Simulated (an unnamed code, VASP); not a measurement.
WSe3 in VASP and in the unnamed code

```
W Se
1.0
     6.99346    0.00000    0.00000
     0.00000    6.99346    0.00000
     0.00000    0.00000    5.18902
W Se
2 6
Direct
  0.50000 0.00000 0.93360
  0.00000 0.50000 0.06640
  0.25000 0.75000 0.00000
  0.75000 0.75000 0.00000
  0.75000 0.25000 0.00000
  0.25000 0.25000 0.00000
  0.50000 0.00000 0.49400
  0.00000 0.50000 0.50600
```

Change from the starting cell: species swapped into the WO3 type (P4/nmm, No. 129).

Alike in both runs: task single point; functional PBE; k mesh 4 × 4 × 4; occupations gaussian, width 0.1 eV; collinear spin.

```csv
,VASP,unnamed code
version,VASP 6.6.1,unnamed code
potentials or method,"VASP PAW PBE potentials, release 64 (W_sv, Se)","scalar-relativistic, plane waves, PAW"
plane-wave cutoff (eV),520,420
valence electrons in the cell,64,124
```

|  | VASP | unnamed code | unnamed code less VASP |
| --- | --- | --- | --- |
| gap on the k mesh at the Fermi level (eV) | none | none | - |
| pressure (GPa) | -1.0 | -1.1 | -0.10 |
| traceless stress, the component that is largest in VASP (GPa) | 2.48 | 2.48 | +0.004 |
| rms of the force components (eV/Å) | 0.236 | 0.227 | -0.0092 |

Atom by atom the forces differ by 0.009 eV/Å (rms over components). A gap of «none» marks a metal or a gap that the smearing closes. With one functional, cell and mesh, what is left measures potentials, basis and numerics. VASP's potentials hold 64 valence electrons a cell and the unnamed code's 124, so a difference there can come from the potentials and not from the codes. The unnamed code's warnings: no starting moments.

Neither program's run includes spin-orbit coupling.

Cost of the runs:

- unnamed code: 41 s of wall time on 1 thread of an Arm Neoverse V2, started by `dft run input.yaml --threads 1 --pin off --max-ram 2560MiB --backend cpu --events-out ev --progress --plain --runs-dir out`.

Each run was timed once on a shared host, so it is rough. A time includes anything else that the run computed. The unnamed code was a development build. These times show the scale of the cost.
